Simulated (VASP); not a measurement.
**TiO: single point with PBEsol+D3(BJ)**

The system is TiO.

```
CELL_PARAMETERS angstrom
2.89194 0.00000 0.00000
0.00000 2.89194 0.00000
0.00000 0.00000 3.64441
ATOMIC_POSITIONS crystal
Ti 0.00000 0.00000 0.00000
O 0.00000 0.00000 0.50000
```

| Property | Result |
| --- | --- |
| Program | VASP 6.6.1 |
| Task | single point |
| Functional | PBEsol |
| Dispersion | D3(BJ) |
| Potentials or basis | VASP PAW PBE potentials, release 64 (Ti_sv, O) |
| Cutoff | 600 eV |
| k mesh | 9 × 9 × 7 |
| Occupations | fermi-dirac, width 0.05 eV |
| Spin | no spin polarisation |
| Dipole correction | no |
| Further INCAR settings | ALGO = Normal; EDIFF = 1e-06; NBANDS = 16 |

The pressure is 0.1 GPa and the band gap on the k mesh is zero (bands 9 and 10 overlap by 0.90 eV). The dispersion energy per atom is -0.241 eV.

Stress tensor (GPa, compression positive):
```
-0.28  0.00  0.00
 0.00 -0.28  0.00
 0.00  0.00  0.86
```

Levels at points of the mesh, in eV from the Fermi level:
| k point | band 6 | band 7 | band 8 | band 9 | band 10 | band 11 | band 12 | band 13 |
| --- | --- | --- | --- | --- | --- | --- | --- | --- |
| (0.00, 0.00, 0.00) | -2.84 | -2.61 | -1.62 | -1.62 | -0.62 | 2.26 | 2.26 | 2.83 |

Wall time 18 s on 1 thread of Intel(R) Xeon(R) Processor (Emerald Rapids) (shared host), peak memory 0.18 GiB.

Caveat: the PAW data sets were made with another functional, which shifts forces and pressure a little; semilocal functionals often make such compounds metallic where correlation or magnetic order opens a gap, which also shifts bond lengths.
